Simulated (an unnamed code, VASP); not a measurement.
ZnS: VASP beside the unnamed code

```
Zn S
1.0
     3.87598    0.00000    0.00000
    -1.93799    3.35670    0.00000
     0.00000    0.00000    6.36393
Zn S
2 2
Direct
  0.33333 0.66667 0.00544
  0.66667 0.33333 0.50544
  0.33333 0.66667 0.37956
  0.66667 0.33333 0.87956
```

Change from the starting cell: mode 10 frozen in at +0.000 Å, equal normal strain along x, y and z +0.0250.

Alike in both runs: task single point; functional PBEsol; k mesh 9 × 9 × 6; occupations gaussian, width 0.05 eV; no spin polarisation.

|  | VASP | unnamed code |
| --- | --- | --- |
| version | VASP 6.6.1 | unnamed code |
| potentials or method | VASP PAW PBE potentials, release 64 (Zn, S) | scalar-relativistic, plane waves, PAW |
| plane-wave cutoff (eV) | 520 | 520 |
| valence electrons in the cell | 36 | 36 |

|  | VASP | unnamed code | unnamed code less VASP |
| --- | --- | --- | --- |
| gap on the k mesh at the Fermi level (eV) | 1.83 | 1.83 | -0.001 |
| least direct gap on the mesh (eV) | 1.83 | 1.83 | -0.001 |
| pressure (GPa) | -4.8 | -4.9 | -0.15 |
| traceless stress, the component that is largest in VASP (GPa) | -0.09 | -0.09 | -0.003 |
| rms of the force components (eV/Å) | 0.009 | 0.009 | +0.0005 |

VASP's potentials were made for PBE, not for PBEsol. Atom by atom the forces differ by 0.000 eV/Å (rms over components).

Cost of the runs:

|  | VASP | unnamed code |
| --- | --- | --- |
| wall time | not given | 20 s |
| run on | 1 core | 1 thread |
| processor | Intel Xeon 6975P-C (Granite Rapids) | Arm Neoverse N1 |
| launch command | `mpirun -np 1 vasp_std > vasp.out` | `dft run input.yaml --threads 1 --pin off --max-ram 2048MiB --backend cpu --events-out ev --progress --plain --runs-dir out` |

Each time is that of a single run on a host shared with other jobs, which can slow it. A run may also have computed things that aren't shown. The unnamed code was a development build. These times show the scale of the cost.
